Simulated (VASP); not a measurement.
The system is InSbO.

```
CELL_PARAMETERS angstrom
4.33539 0.00000 0.00000
-2.16770 3.75456 0.00000
0.00000 0.00000 4.36912
ATOMIC_POSITIONS crystal
In 0.00000 0.00000 0.00000
Sb 0.33333 0.66667 0.50000
O 0.66667 0.33333 0.50000
```

The cell was generated, and may not be a known phase.

* Program: VASP 6.6.1
* Task: relaxation of cell and atoms
* Functional: PBE
* Potentials or basis: VASP PAW PBE potentials, release 64 (In_d, Sb, O)
* Cutoff: 600 eV
* k mesh: 6 × 6 × 4
* Occupations: gaussian, width 0.1 eV
* Spin: no spin polarisation

At the start: pressure -6.1 GPa; volume 23.71 Å³/atom.

Problem. How do energy, volume and symmetry change on relaxing?

Solution. Over 9 steps the energy falls by 155.6 meV/atom and the volume is 23.16 Å³/atom (-2.3 %); space group P-6m2 (No. 187, to 0.1 Å) before and after.

Step by step:
```tsv
step	energy change (eV)	largest force (eV/Å)	pressure (GPa)	volume (Å³)
1	0.0000	0.0000	-6.06	71.12
2	-0.2352	0.0000	1.52	62.24
3	-0.2355	0.0000	1.20	62.52
4	-0.2816	0.0000	1.28	63.04
5	-0.3994	0.0000	1.76	64.33
6	-0.3903	0.0000	4.77	65.78
7	-0.4335	0.0000	3.15	65.34
8	-0.4654	0.0000	0.67	68.51
9	-0.4669	0.0000	-0.01	69.48
```

Final structure:
```xyz
3
Lattice="3.8662 0.0000 0.0000 -1.9331 3.3482 0.0000 0.0000 0.0000 5.3677" Properties=species:S:1:pos:R:3 pbc="T T T"
In    0.0000    0.0000    0.0000
Sb    0.0000    2.2322    2.6839
O     1.9331    1.1161    2.6839
```

Caveat: a cell axis changed by over 15 % at a fixed basis, so the end point is rough.

Cost: the PBE cell relaxation behind this (3 atoms in its input) took 80 s on one MPI rank of Intel Xeon 6975P-C (Granite Rapids). The command was `mpirun -np 1 vasp_std > vasp.out`. The host was shared with other jobs, which can slow a run.
